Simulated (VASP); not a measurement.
A run of VASP 6.6.1 is set up as follows.

The input POSCAR:

```
GaN
1.0
    3.1586570750      0.0000000000      0.0000000000
   -1.5793285375      2.7354772688      0.0000000000
    0.0000000000      0.0000000000      5.1313278144
Ga N
2 2
Direct
    0.6666666667      0.3333333333      0.5000000000
    0.3333333333      0.6666666667      0.0000000000
    0.6666666667      0.3333333333      0.8750000000
    0.3333333333      0.6666666667      0.3750000000
```

The input INCAR.step1:

```
PREC = Accurate
ENCUT = 1460
ISMEAR = -1
SIGMA = 0.05
LREAL = F
LASPH = T
NELM = 120
NBANDS = 26
GGA = PE
ALGO = Normal
EDIFF = 1E-5
LWAVE = T
LCHARG = F
GGA_COMPAT = F
```

The input INCAR.step2:

```
PREC = Accurate
ENCUT = 1460
EDIFF = 1E-6
ISMEAR = -1
SIGMA = 0.05
LREAL = F
LASPH = T
NELM = 120
ALGO = Normal
ISIF = 2
LWAVE = F
LCHARG = T
METAGGA = R2SCAN
LMIXTAU = T
IVDW = 12
VDW_S6 = 1.0
VDW_S8 = 0.78981345
VDW_A1 = 0.49484001
VDW_A2 = 5.73083694
LELF = T
LVHAR = T
NBANDS = 26
ISTART = 1
GGA_COMPAT = F
```

File KPOINTS:

```
Automatic mesh
0
Gamma
  10 10 5
```

Potentials or basis: VASP PAW PBE potentials, release 64 (Ga_d, N_h).

Launch:

```sh
$ cat potpaw_PBE.64/Ga_d/POTCAR potpaw_PBE.64/N_h/POTCAR > POTCAR
$ cp INCAR.step1 INCAR
$ mpirun -np 1 vasp_std > vasp.out
$ cp INCAR.step2 INCAR
$ mpirun -np 1 vasp_std > vasp.out
```

(1) Estimate the pressure.

(2) What does it give for the dispersion energy per atom?

(3) Estimate the largest force.

Answers

(1) 4.6 GPa.

(2) -0.124 eV.

(3) 0.150 eV/Å.

Caveat: the cell stands under pressure; the PAW data sets were made with another functional, which shifts forces and pressure a little.

The r2SCAN+D3(BJ) single point behind this (4 atoms in its input) needed 6.7 min (wall time) on one MPI rank of AMD EPYC 9R45 (Zen 5). The host was shared, so the time is rough.
